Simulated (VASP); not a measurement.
# TaSb (zincblende type): single point with PBE

The system is TaSb (zincblende type).

```
CELL_PARAMETERS angstrom
0.00000 2.74129 2.74129
2.74129 0.00000 2.74129
2.74129 2.74129 0.00000
ATOMIC_POSITIONS crystal
Ta 0.00000 0.00000 0.00000
Sb 0.25000 0.25000 0.25000
```

```json
{"Program": "VASP 6.6.1", "Task": "single point", "Functional": "PBE", "Potentials or basis": "VASP PAW PBE potentials, release 64 (Ta_pv, Sb)", "Cutoff": "520 eV", "k mesh": "12 × 12 × 12", "Occupations": "fermi-dirac, width 0.05 eV", "Spin": "no spin polarisation", "Dipole correction": "no", "Further INCAR settings": "ALGO = Normal; EDIFF = 1e-06; NBANDS = 15"}
```

```yaml
Pressure: 70.6 GPa
Band_gap_on_the_k_mesh: zero (bands 8 and 9 overlap by 0.73 eV)
```

Levels at points of the mesh, in eV from the Fermi level:
```
           k point  band 6  band 7  band 8  band 9  band 10  band 11
(0.00, 0.00, 0.00)   -3.88   -3.88    0.04    0.04     4.44     6.99
(0.50, 0.00, 0.00)   -3.41   -3.41    0.54    0.54     0.60     4.41
(0.50, 0.50, 0.00)   -1.88   -1.76   -1.76    0.63     0.69     1.56
```

Run time: 42 s on 1 thread of Intel Xeon 8481C, with other jobs on the host, peak memory 0.2 GiB.

Caveat: the cell stands under pressure; spin-orbit coupling is left out, which moves the levels of the heavy elements.
